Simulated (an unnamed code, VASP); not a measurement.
# One calculation of HfBi3O, two programs

```
Hf Bi O
1.0
     6.57489    0.00000    0.00000
    -3.28744    5.69402    0.00000
     0.00000    0.00000    3.84878
Hf Bi O
1 3 1
Cartesian
  0.0000 0.0000 0.0000
  3.2874 0.0000 1.9244
  -1.6437 2.8470 1.9244
  1.6437 2.8470 1.9244
  0.0000 0.0000 1.9244
```

Alike in both runs: functional PBE; k mesh 6 × 6 × 4; occupations gaussian, width 0.1 eV; no spin polarisation.

The unnamed code relaxed the structure, and its values are those at the end. VASP's run is a single point on that final structure, the one shown.

|  | VASP | unnamed code |
| --- | --- | --- |
| version | VASP 6.6.1 | unnamed code |
| potentials or method | VASP PAW PBE potentials, release 64 (Hf_pv, Bi_d, O) | scalar-relativistic, plane waves, PAW |
| plane-wave cutoff (eV) | 520 | 420 |
| valence electrons in the cell | 61 | 77 |

```csv
,VASP,unnamed code,unnamed code less VASP
gap on the k mesh at the Fermi level (eV),none,none,-
pressure (GPa),-0.3,0.1,+0.35
```

A gap of «none» marks a metal or a gap that the smearing closes. VASP's potentials hold 61 valence electrons a cell and the unnamed code's 77, so a difference there can come from the potentials and not from the codes.

The k mesh is coarse, so the values compare programs but aren't converged. Neither program's run includes spin-orbit coupling.

Cost of the runs:

- unnamed code: 263 s of wall time on 1 thread of an Arm Neoverse V2, started by `dft run input.yaml --threads 1 --pin off --max-ram 2560MiB --backend cpu --events-out ev --progress --plain --runs-dir out`.

Each time is that of a single run on a host shared with other jobs, which can slow it. The unnamed code's time covers its whole relaxation, of 25 steps. The unnamed code was a development build. These times show the scale of the cost.
